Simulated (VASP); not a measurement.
# NaI (Fm-3m) in VASP: further runs

NaI is run at these levels: PBE; tasks: single point.

Program: VASP 6.6.1. These are calculated values, not measurements. Logs are shortened: lines on timing, memory, paths and dates and some standing lists are left out, and cuts for length are marked.

### 1 The cell of the first run

It takes space group Fm-3m (No. 225, cubic). Conventional cell: a = 6.473 Å, b = 6.473 Å, c = 6.473 Å, α = 90.00°, β = 90.00°, γ = 90.00°. Within 4.3 Å of Na (site symmetry m-3m) lie 6 I at 3.24 Å. I (site symmetry m-3m) has 6 Na at 3.24 Å within 4.3 Å.

### 2 Single point, PBE

File INCAR:

```
PREC = Accurate
ENCUT = 500
EDIFF = 1E-6
ISMEAR = 0
SIGMA = 0.01
LREAL = False
LASPH = True
NELM = 120
ALGO = Normal
ISIF = 2
LWAVE = False
LCHARG = False
GGA = PE
NBANDS = 14
GGA_COMPAT = False
```

File KPOINTS:

```
regular mesh
0
Gamma
  3 3 3
```

File POSCAR:

```
NaI
1.0
    0.0000000000      3.2364000000      3.2364000000
    3.2364000000      0.0000000000      3.2364000000
    3.2364000000      3.2364000000      0.0000000000
Na I
1 1
Direct
    0.0000000000      0.0000000000      0.0000000000
    0.5000000000      0.5000000000      0.5000000000
```

Potentials or basis: VASP PAW PBE potentials, release 64 (Na_pv, I).

On the command line:

```
> cat potpaw_PBE.64/Na_pv/POTCAR potpaw_PBE.64/I/POTCAR > POTCAR
> mpirun -np 1 vasp_std > vasp.out
```

OUTCAR:

```text
PREC = Accurate
   ENCUT = 500
   EDIFF = 1E-6
   ISMEAR = 0
   LREAL = False
   LASPH = True
   NELM = 120
   ISIF = 2
   GGA = PE

 ion  position               nearest neighbor table
   1  0.000  0.000  0.000-
   2  0.500  0.500  0.500-

  LATTYP: Found a face centered cubic cell.
 ALAT       =     6.4728000000

  Lattice vectors:

 A1 = (   0.0000000000,   3.2364000000,   3.2364000000)
 A2 = (   3.2364000000,   0.0000000000,   3.2364000000)
 A3 = (   3.2364000000,   3.2364000000,   0.0000000000)

Analysis of symmetry for initial positions (statically):
=====================================================================
 Subroutine PRICEL returns:
 Original cell was already a primitive cell.

 Routine SETGRP: Setting up the symmetry group for a
 face centered cubic supercell.

 Subroutine GETGRP returns: Found 48 space group operations
 (whereof 48 operations were pure point group operations)
 out of a pool of 48 trial point group operations.

The static configuration has the point symmetry O_h .

Analysis of symmetry for dynamics (positions and initial velocities):
=====================================================================
 Subroutine PRICEL returns:
 Original cell was already a primitive cell.

 Routine SETGRP: Setting up the symmetry group for a
 face centered cubic supercell.

 Subroutine GETGRP returns: Found 48 space group operations
 (whereof 48 operations were pure point group operations)
 out of a pool of 48 trial point group operations.

The dynamic configuration has the point symmetry O_h .

 Subroutine INISYM returns: Found 48 space group operations
 (whereof 48 operations are pure point group operations),
 and found     1 'primitive' translations

----------------------------------------------------------------------------------------

                                     Primitive cell

  volume of cell :      67.7980

  direct lattice vectors                    reciprocal lattice vectors
     0.000000000  3.236400000  3.236400000    -0.154492646  0.154492646  0.154492646
     3.236400000  0.000000000  3.236400000     0.154492646 -0.154492646  0.154492646
     3.236400000  3.236400000  0.000000000     0.154492646  0.154492646 -0.154492646

  length of vectors
     4.576960773  4.576960773  4.576960773     0.267589113  0.267589113  0.267589113

  position of ions in fractional coordinates (direct lattice)
     0.000000000  0.000000000  0.000000000
     0.500000000  0.500000000  0.500000000

  ion indices of the primitive-cell ions
   primitive index   ion index
                 1           1
                 2           2

----------------------------------------------------------------------------------------

 KPOINTS: regular mesh

Automatic generation of k-mesh.
 Grid dimensions read from file:
 generate k-points for:    3    3    3

 Generating k-lattice:

  Cartesian coordinates                     Fractional coordinates (reciprocal lattice)
    -0.051497549  0.051497549  0.051497549     0.333333333  0.000000000  0.000000000
     0.051497549 -0.051497549  0.051497549     0.000000000  0.333333333  0.000000000
     0.051497549  0.051497549 -0.051497549     0.000000000  0.000000000  0.333333333

  Length of vectors
     0.089196371  0.089196371  0.089196371

  Shift w.r.t. Gamma in fractional coordinates (k-lattice)
     0.000000000  0.000000000  0.000000000

 Subroutine IBZKPT returns following result:
 ===========================================

 Found      4 irreducible k-points:

 Following reciprocal coordinates:
            Coordinates               Weight
  0.000000  0.000000  0.000000      1.000000
  0.333333  0.000000  0.000000      8.000000
  0.333333  0.333333  0.000000      6.000000
 -0.333333  0.333333  0.000000     12.000000
   k-points           NKPTS =      4   k-points in BZ     NKDIM =      4   number of bands    NBANDS=     14
   number of dos      NEDOS =    301   number of ions     NIONS =      2
   total plane-waves  NPLWV =  46656
   dimension x,y,z NGX =    36 NGY =   36 NGZ =   36
   dimension x,y,z NGXF=    72 NGYF=   72 NGZF=   72
   ions per type =               1   1
   NGX,Y,Z   is equivalent  to a cutoff of  13.08, 13.08, 13.08 a.u.
   NGXF,Y,Z  is equivalent  to a cutoff of  26.15, 26.15, 26.15 a.u.
 SYSTEM =  unknown system
   PREC   = accura    normal or accurate (medium, high low for compatibility)
   ISTART =      0    job   : 0-new  1-cont  2-samecut
   ICHARG =      2    charge: 1-file 2-atom 10-const
   ISPIN  =      1    spin polarized calculation?
   LNONCOLLINEAR =      F non collinear calculations
   LSORBIT =      F    spin-orbit coupling
   LASPH  =      T    aspherical Exc in radial PAW
   ENCUT  =  500.0 eV  36.75 Ry    6.06 a.u.   8.34  8.34  8.34*2*pi/ulx,y,z
   NELM   =    120;   NELMIN=  2; NELMDL= -5     # of ELM steps
   EDIFF  = 0.1E-05   stopping-criterion for ELM
   LREAL  =      F    real-space projection
   EDIFFG = 0.1E-04   stopping-criterion for IOM
   NSW    =      0    number of steps for IOM
   IBRION =     -1    ionic relax: 0-MD 1-quasi-New 2-CG
   NFREE  =      0    steps in history (QN), initial steepest desc. (CG)
   ISIF   =      2    stress and relaxation
   ISYM   =      2    0-nonsym 1-usesym 2-fastsym
   POTIM  = 0.5000    time-step for ionic-motion
   TEBEG  =    0.0;   TEEND  =   0.0 temperature during run
   PSTRESS=    0.0 pullay stress
   NELECT =      14.0000    total number of electrons
   NUPDOWN=      -1.0000    fix difference up-down
   EMIN   =  10.00;   EMAX   =-10.00  energy-range for DOS
   EFERMI =   0.00;   METHOD = LEGACY
   ISMEAR =     0;   SIGMA  =   0.01  broadening in eV -4-tet -1-fermi 0-gaus
   EFERMI_NEDOS =   21; number of points for ismear=-14 and -15
   IALGO  =     38    algorithm
   IMIX   =      4    mixing-type and parameters
     AMIX     =   0.40;   BMIX     =  1.00
     AMIX_MAG =   1.60;   BMIX_MAG =  1.00
  volume/ion in A,a.u.               =      33.90       228.76
  Fermi-wavevector in a.u.,A,eV,Ry     =   0.967636  1.828567 12.739397  0.936319
  Thomas-Fermi vector in A             =   2.097538
   LORBIT       =      0    0 simple, 1 ext, 2 COOP (PROOUT), +10 PAW based schemes
   GGA     = PE    functional components
   LHFCALC =     F    Hartree Fock is set to
   AEXX    =    0.0000 exact exchange contribution
   IVDW    =     0    specifies the selected vdW correction
   LEPSILON=     F    determine dielectric tensor
   LRPA    =     F    only Hartree local field effects (RPA)
 non-spin polarized calculation
 Gauss-broadening in eV      SIGMA  =   0.01
  energy-cutoff  :      500.00
  volume of cell :       67.80
 maximum number of plane-waves:      1759
 NGX is ok and might be reduce to    36

 number of electron      13.9999993 magnetization

 Free energy of the ion-electron system (eV)
  ---------------------------------------------------
  ext. energy  EPLUGINS =         0.00000000
  ---------------------------------------------------
  free energy    TOTEN  =        -5.34174276 eV

  energy without entropy =       -5.34174276  energy(sigma->0) =       -5.34174276

 E-fermi :   0.8865     XC(G=0):  -7.6913

 val. band max:        0.8352075347   @ k =   0.0000   0.0000   0.0000
 cond. band min:       4.4643258877   @ k =   0.0000   0.0000   0.0000
 fundamental gap:      3.6291183529
 Fermi energy:         0.8864885955

 k-point     1 :       0.0000    0.0000    0.0000
  band No.  band energies     occupation
      1     -21.6527      2.00000
      2     -21.6527      2.00000
      3     -21.6527      2.00000
      4     -10.1752      2.00000
      5       0.8352      2.00000
      6       0.8352      2.00000
      7       0.8352      2.00000
      8       4.4643      0.00000
      9       8.7506      0.00000
     10       8.7506      0.00000
     11       8.7506      0.00000
     12      10.5671      0.00000
     13      10.5671      0.00000
     14      11.2639      0.00000

 k-point     2 :       0.3333    0.0000    0.0000
  band No.  band energies     occupation
      1     -21.6566      2.00000
      2     -21.6530      2.00000
      3     -21.6530      2.00000
      4      -9.9435      2.00000
      5      -0.9322      2.00000
      6       0.6191      2.00000
      7       0.6191      2.00000
      8       5.9267      0.00000
      9       8.5182      0.00000
     10       8.5182      0.00000
     11       8.8204      0.00000
     12      10.9595      0.00000
     13      11.1010      0.00000
     14      11.1010      0.00000

 k-point     3 :       0.3333    0.3333    0.0000
  band No.  band energies     occupation
      1     -21.6558      2.00000
      2     -21.6539      2.00000
      3     -21.6539      2.00000
      4      -9.8812      2.00000
      5      -0.7680      2.00000
      6       0.2528      2.00000
      7       0.2528      2.00000
      8       5.8678      0.00000
      9       6.7369      0.00000
     10       9.0570      0.00000
     11      10.8204      0.00000
     12      10.8204      0.00000
     13      11.7137      0.00000
     14      14.8062      0.00000

 k-point     4 :      -0.3333    0.3333    0.0000
  band No.  band energies     occupation
      1     -21.6560      2.00000
      2     -21.6555      2.00000
      3     -21.6536      2.00000
      4      -9.7959      2.00000
      5      -0.7348      2.00000
      6      -0.6142      2.00000
      7       0.3314      2.00000
      8       6.3865      0.00000
      9       7.9377      0.00000
     10       8.9986      0.00000
     11       9.5268      0.00000
     12      10.7803      0.00000
     13      11.6031      0.00000
     14      14.7180      0.00000

------------------------ aborting loop because EDIFF is reached ----------------------------------------

  FORCE on cell =-STRESS in cart. coord.  units (eV):
  Direction    XX          YY          ZZ          XY          YZ          ZX
  --------------------------------------------------------------------------------------
  -------------------------------------------------------------------------------------
  Total        0.3166967      0.3166967      0.3166967     -0.0000000      0.0000000     -0.0000000
  in kB        7.4840642      7.4840642      7.4840642     -0.0000000      0.0000000     -0.0000000
  external PRESSURE =       7.4840642 kB  Pullay stress =       0.0000000 kB

 VOLUME and BASIS-vectors are now :
 -----------------------------------------------------------------------------
  energy-cutoff  :      500.00
  volume of cell :       67.80
      direct lattice vectors                 reciprocal lattice vectors
     0.000000000  3.236400000  3.236400000    -0.154492646  0.154492646  0.154492646
     3.236400000  0.000000000  3.236400000     0.154492646 -0.154492646  0.154492646
     3.236400000  3.236400000  0.000000000     0.154492646  0.154492646 -0.154492646

 POSITION                                       TOTAL-FORCE (eV/Angst)
 -----------------------------------------------------------------------------------
      0.00000      0.00000      0.00000        -0.000000     -0.000000     -0.000000
      3.23640      3.23640      3.23640         0.000000      0.000000      0.000000
 -----------------------------------------------------------------------------------
    total drift:                                0.000000      0.000000      0.000000

  FREE ENERGIE OF THE ION-ELECTRON SYSTEM (eV)
  ---------------------------------------------------
  free  energy   TOTEN  =        -5.3417427602 eV

  energy  without entropy=       -5.3417427602  energy(sigma->0) =       -5.34174276
```

Wall time 6.5 s (1 thread of Intel Xeon 8481C, shared host); peak memory 0.2 GiB.

Results:

```yaml
Free_energy: -5.3417 eV
Pressure: 0.7 GPa
Band_gap_on_the_k_mesh: 3.63 eV
```

Caveat: the k points lie up to 0.56 Å⁻¹ apart; spin-orbit coupling is left out, which moves the levels of the heavy elements.

### 3 Single point, PBE

File INCAR:

```
SYSTEM = NaI
PREC = Accurate
ENCUT = 500
EDIFF = 1E-6
ISMEAR = 0
SIGMA = 0.01
LREAL = .False.
LASPH = .True.
NELM = 120
ALGO = Normal
ISIF = 2
LWAVE = .False.
LCHARG = .True.
GGA = PE
LELF = .True.
LVHAR = .True.
NBANDS = 14
GGA_COMPAT = .False.
```

File KPOINTS:

```
Automatic mesh
0
Gamma
  4 4 4
  0 0 0
```

POSCAR is that of step 2.

Potentials or basis: VASP PAW PBE potentials, release 64 (Na_pv, I).

On the command line:

```
> cat potpaw_PBE.64/Na_pv/POTCAR potpaw_PBE.64/I/POTCAR > POTCAR
> mpirun -np 1 vasp_std > vasp.out
```

It took 13 s on 1 thread of Intel Xeon 8481C, shared host; peak memory 0.2 GiB.

It converged, with:

```
Free energy            : -5.3794 eV
Pressure               : 0.5 GPa
Band gap on the k mesh : 3.64 eV
```

Levels at points of the mesh, in eV from the valence-band top:
| k point | band 5 | band 6 | band 7 | band 8 | band 9 | band 10 |
| --- | --- | --- | --- | --- | --- | --- |
| (0.00, 0.00, 0.00) | 0.00 | 0.00 | 0.00 | 3.64 | 7.93 | 7.93 |
| (0.50, 0.00, 0.00) | -2.18 | -0.28 | -0.28 | 5.09 | 7.44 | 7.44 |
| (0.50, 0.50, 0.00) | -1.90 | -0.74 | -0.74 | 4.49 | 5.55 | 9.87 |

Caveat: the k points lie up to 0.42 Å⁻¹ apart; spin-orbit coupling is left out, which moves the levels of the heavy elements. Expect the measured gap to be larger: semilocal functionals such as PBE lack the derivative discontinuity.
